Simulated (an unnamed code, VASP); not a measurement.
TiTe2: VASP beside the unnamed code

File POSCAR:

```
TiTe2
1.0
    3.7673810846      0.0000000000      0.0000000000
   -1.8836905423      3.2626477250      0.0000000000
    0.0000000000      0.0000000000     31.5739865632
Ti Te
1 2
Direct
    0.3333333333      0.6666666667      0.2850447783
    0.6666666667      0.3333333333      0.3408505278
    0.6666666667      0.3333333333      0.2292390288
```

The input INCAR.step1:

```
SYSTEM = TiTe2
ALGO = Normal
DIPOL = 0.5 0.5 0.285
EDIFF = 1E-5
ENCUT = 520
GGA = PE
IDIPOL = 3
ISIF = 2
ISMEAR = 0
LASPH = .TRUE.
LCHARG = .FALSE.
LDIPOL = .TRUE.
LREAL = .FALSE.
LWAVE = .TRUE.
NBANDS = 19
NELM = 80
PREC = Accurate
SIGMA = 0.01
```

The input INCAR.step2:

```
SYSTEM = TiTe2
ALGO = Normal
DIPOL = 0.5 0.5 0.285
EDIFF = 1E-7
ENCUT = 520
GGA = PE
HFSCREEN = 0.2079
IDIPOL = 3
ISIF = 2
ISMEAR = 0
ISTART = 1
LASPH = .TRUE.
LCHARG = .FALSE.
LDIPOL = .TRUE.
LHFCALC = .TRUE.
LREAL = .FALSE.
LWAVE = .FALSE.
NBANDS = 19
NELM = 80
PREC = Accurate
PRECFOCK = Normal
SIGMA = 0.01
```

The input KPOINTS:

```
k-points
0
G
  6 6 1
  0 0 0
```

Input for the unnamed code:

```yaml
crystal:
  lattice:
    - [3.7673810846, 0.0, 0.0]
    - [-1.8836905423, 3.262647725, 0.0]
    - [0.0, 0.0, 31.5739865632]
  atoms:
    - { symbol: Ti, position: [0.3333333333, 0.6666666667, 0.2850447783] }
    - { symbol: Te, position: [0.6666666667, 0.3333333333, 0.3408505278] }
    - { symbol: Te, position: [0.6666666667, 0.3333333333, 0.2292390288] }
  periodic: [true, true, false]
kpoints:
  mp_grid: { grid: [6, 6, 1] }
  band_path:
    path:
      - [0.0, 0.0, 0.0]
      - [0.5, 0.0, 0.0]
      - [0.3333333333, 0.3333333333, 0.0]
      - [0.0, 0.421875, 0.0]
    npoints: 1
hamiltonian:
  xc: hse06
scf:
  occupations: { method: fixed }
  n_extra_bands: 4
output:
  forces: true
  stress: true
  eigenvalues: true
```

Alike in both runs: task single point; functional HSE06; k mesh 6 × 6 × 1; no spin polarisation.

|  | VASP | unnamed code |
| --- | --- | --- |
| version | VASP 6.6.1 | unnamed code |
| potentials or method | VASP PAW PBE potentials, release 64 (Ti_sv, Te) | plane waves, PAW |
| plane-wave cutoff (eV) | 520 | 420 |
| occupations | gaussian, width 0.01 eV | fixed |
| valence electrons in the cell | 24 | 44 |

The unnamed code gave:

| Item | Value |
| --- | --- |
| gap on the k mesh at the Fermi level (eV) | 1.06 |
| rms of the force components (eV/Å) | 0.108 |

Task: Estimate VASP's values.

Result: gap on the k mesh at the Fermi level (eV): 1.07; rms of the force components (eV/Å): 0.117.

Atom by atom the forces differ by 0.009 eV/Å (rms over components). VASP's potentials hold 24 valence electrons a cell and the unnamed code's 44, so a difference there can come from the potentials and not from the codes. The unnamed code's warnings: stress exchange threshold loose, stress scf threshold loose.

Neither program's run includes spin-orbit coupling.

How long it took:

|  | VASP | unnamed code |
| --- | --- | --- |
| wall time | not given | 30 s |
| run on | 1 core | 2 threads |
| processor | Intel Xeon Platinum 8259CL (Skylake/Cascade Lake) | AMD EPYC 7R13 (Zen 3) |
| GPUs | none | 1 NVIDIA H100 GPU |
| launch command | `mpirun -np 1 vasp_std > vasp.out` | not recorded |

Each run was timed once on a shared host, so it is rough. A time includes anything else that the run computed. The unnamed code was a development build.
